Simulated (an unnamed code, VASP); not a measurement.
## Mg3AsPb in VASP and in the unnamed code

```
Mg As Pb
1.0
     5.04269    0.00000    0.00000
     0.00000    5.04269    0.00000
     0.00000    0.00000    5.04269
Mg As Pb
3 1 1
Direct
  0.50000 0.00000 0.00000
  0.00000 0.50000 0.00000
  0.00000 0.00000 0.50000
  0.00000 0.00000 0.00000
  0.50000 0.50000 0.50000
```

Alike in both runs: task single point; functional PBE; k mesh 4 × 4 × 4; occupations gaussian, width 0.1 eV; no spin polarisation.

|  | VASP | unnamed code |
| --- | --- | --- |
| version | VASP 6.6.1 | unnamed code |
| potentials or method | VASP PAW PBE potentials, release 64 (Mg, As, Pb_d) | scalar-relativistic, plane waves, PAW |
| plane-wave cutoff (eV) | 520 | 420 |
| valence electrons in the cell | 25 | 59 |

```csv
,VASP,unnamed code,unnamed code less VASP
gap on the k mesh at the Fermi level (eV),none,none,-
pressure (GPa),0.6,0.7,+0.02
```

A gap of «none» marks a metal or a gap that the smearing closes. VASP's potentials hold 25 valence electrons a cell and the unnamed code's 59, so a difference there can come from the potentials and not from the codes.

Spin-orbit coupling is off throughout.

How long it took:

|  | VASP | unnamed code |
| --- | --- | --- |
| wall time | not given | 2.8 s |
| run on | 1 core | 1 thread |
| processor | Intel Xeon Platinum 8488C (Sapphire Rapids) | Arm Neoverse V2 |
| launch command | `mpirun -np 1 vasp_std > vasp.out` | `dft run input.yaml --threads 1 --pin off --max-ram 2048MiB --backend cpu --events-out ev --progress --plain --runs-dir out` |

Each run was timed once on a shared host, so it is rough. A run may also have computed things that aren't shown. The unnamed code was a development build. These times show the scale of the cost.
